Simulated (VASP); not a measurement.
Wanted: the native input for a VASP 6.6.1 run.

```yaml
Task: single point
Functional: PBE
Potentials_or_basis: VASP PAW PBE potentials, release 64 (Cu, Se, Ga_d)
Cutoff: 600 eV
k_mesh: 6 × 6 × 4
Occupations: fermi-dirac, width 0.02 eV
Spin: no spin polarisation
Dipole_correction: no
Further_INCAR_settings: ALGO = Normal; EDIFF = 1e-06; NBANDS = 26
```

The structure of GaCuSe2 lies in POSCAR:

```
GaCuSe2
1.0
    3.9307082772      0.0000000000      0.0000000000
    0.0000000000      3.9307082772      0.0000000000
    0.0000000000      0.0000000000      5.6421460618
Cu Se Ga
1 2 1
Direct
    0.0000000000      0.0000000000      0.0000000000
    0.0000000000      0.5000000000      0.2427767847
    0.5000000000      0.0000000000      0.7572232153
    0.5000000000      0.5000000000      0.5000000000
```

These files were run (other wordings do the same):

INCAR

```
ALGO     = Normal         # electronic algorithm
EDIFF    = 1E-6           # SCF threshold, eV
ENCUT    = 600            # plane-wave cutoff, eV
GGA      = PE             # functional
GGA_COMPAT= F            
ISIF     = 2              # what is computed and relaxed
ISMEAR   = -1             # smearing method
LASPH    = T              # aspherical terms in the spheres
LCHARG   = F              # write CHGCAR
LREAL    = F              # projectors in reciprocal space
LWAVE    = F              # write WAVECAR
NBANDS   = 26             # bands
NELM     = 120            # most SCF steps
PREC     = Accurate       # precision mode
SIGMA    = 0.02           # smearing width, eV
```

KPOINTS

```
k-points
0
Gamma
  6 6 4
```

Potentials or basis: VASP PAW PBE potentials, release 64 (Cu, Se, Ga_d).

The run is started by

```sh
$ cat potpaw_PBE.64/Cu/POTCAR potpaw_PBE.64/Se/POTCAR potpaw_PBE.64/Ga_d/POTCAR > POTCAR
$ mpirun -np 1 vasp_std > vasp.out
```

Results of the run:

```json
{
  "Pressure": "2.8 GPa",
  "Largest force": "0.155 eV/Å",
  "Band gap on the k mesh": "zero (filled and empty bands touch)"
}
```

Caveat: semilocal functionals underestimate gaps, and a narrow one can read as zero.

Wall time 2.1 min on 1 thread of Intel Xeon 8259CL (shared host), peak memory 0.27 GiB.
